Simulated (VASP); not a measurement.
Write the native input for VASP 6.6.1 that does the following.

- Task: single point
- Functional: r2SCAN
- Potentials or basis: VASP PAW PBE potentials, release 64 (Ca_sv)
- Cutoff: 550 eV
- k mesh: 16 × 16 × 16
- Occupations: gaussian, width 0.15 eV
- Spin: no spin polarisation
- Dipole correction: no
- Further INCAR settings: ALGO = Normal; EDIFF = 1e-06; NBANDS = 11

Crystal: Ca.

```
Ca
1.0
    -2.18400    2.18400    2.24000
     2.18400   -2.18400    2.24000
     2.18400    2.18400   -2.24000
Ca
1
Direct
  0.00000 0.00000 0.00000
```

This cell differs from its parent crystal: strain -0.025 along x and y, +0.000 along z.

These files were run (other wordings do the same):

POSCAR

```
Ca
1.0
   -2.1840000000      2.1840000000      2.2400000000
    2.1840000000     -2.1840000000      2.2400000000
    2.1840000000      2.1840000000     -2.2400000000
Ca
1
Direct
    0.0000000000      0.0000000000      0.0000000000
```

INCAR.step1

```
SYSTEM = Ca
PREC = Accurate ; ENCUT = 550
ISMEAR = 0 ; SIGMA = 0.15
LREAL = .False. ; LASPH = .True.
NELM = 120 ; NBANDS = 11
GGA = PE ; ALGO = Normal
EDIFF = 1E-5 ; LWAVE = .True.
LCHARG = .False. ; GGA_COMPAT = .False.
```

INCAR.step2

```
SYSTEM = Ca
PREC = Accurate ; ENCUT = 550
EDIFF = 1E-6 ; ISMEAR = 0
SIGMA = 0.15 ; LREAL = .False.
LASPH = .True. ; NELM = 120
ALGO = Normal ; ISIF = 2
LWAVE = .False. ; LCHARG = .False.
METAGGA = R2SCAN ; LMIXTAU = .True.
NBANDS = 11 ; ISTART = 1
GGA_COMPAT = .False.
```

KPOINTS

```
Automatic mesh
0
Gamma
  16 16 16
  0 0 0
```

Potentials or basis: VASP PAW PBE potentials, release 64 (Ca_sv).

Run with:

```bash
$ cat potpaw_PBE.64/Ca_sv/POTCAR > POTCAR
$ cp INCAR.step1 INCAR
$ mpirun -np 1 vasp_std > vasp.out
$ cp INCAR.step2 INCAR
$ mpirun -np 1 vasp_std > vasp.out
```

It gave:

```yaml
Pressure: 0.3 GPa
Band_gap_on_the_k_mesh: zero (bands 5 and 6 overlap by 0.55 eV)
```

Caveat: the cell differs from its parent crystal (strain -0.025 along x and y, +0.000 along z); the PAW data sets were made with another functional, which shifts forces and pressure a little.

It took 9.7 min on 1 thread of Oxide Virtual Turin-like Processor, with other jobs on the host, peak memory 0.27 GiB.
